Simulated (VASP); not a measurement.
**Cu2S3: vibrations by perturbation theory with PBE**

The system is Cu2S3.

```
Cu S
1.0
     1.80579    1.04257    7.19859
    -1.80579    1.04257    7.19859
     0.00000   -2.08515    7.19859
Cu S
2 3
Direct
  0.73262 0.73262 0.73262
  0.26738 0.26738 0.26738
  0.45240 0.45240 0.45240
  0.54760 0.54760 0.54760
  0.00000 0.00000 0.00000
```

| Property | Result |
| --- | --- |
| Program | VASP 6.6.1 |
| Task | vibrations by perturbation theory |
| Functional | PBE |
| Potentials or basis | VASP PAW PBE potentials, release 64 (Cu, S) |
| Cutoff | 520 eV |
| k mesh | 12 × 12 × 12 |
| Occupations | gaussian, width 0.1 eV |
| Spin | no spin polarisation |
| Dipole correction | no |
| Further INCAR settings | ALGO = Normal; EDIFF = 1e-08; NBANDS = 28; IBRION = 8; NSW = 1 |

```json
{"Highest phonon frequency at Γ, LO-TO splitting left out": "438 cm⁻¹"}
```

Phonon frequencies in cm⁻¹ (negative: imaginary):
```
              q point                                          frequencies
(0.000, 0.000, 0.000)  -1 -1 0 27 27 82 82 137 167 202 202 241 241 255 438
```

Run time: 110 min on 4 MPI ranks on Intel(R) Xeon(R) 6975P-C (Granite Rapids), on a shared host, peak memory 3.6 GiB a rank.
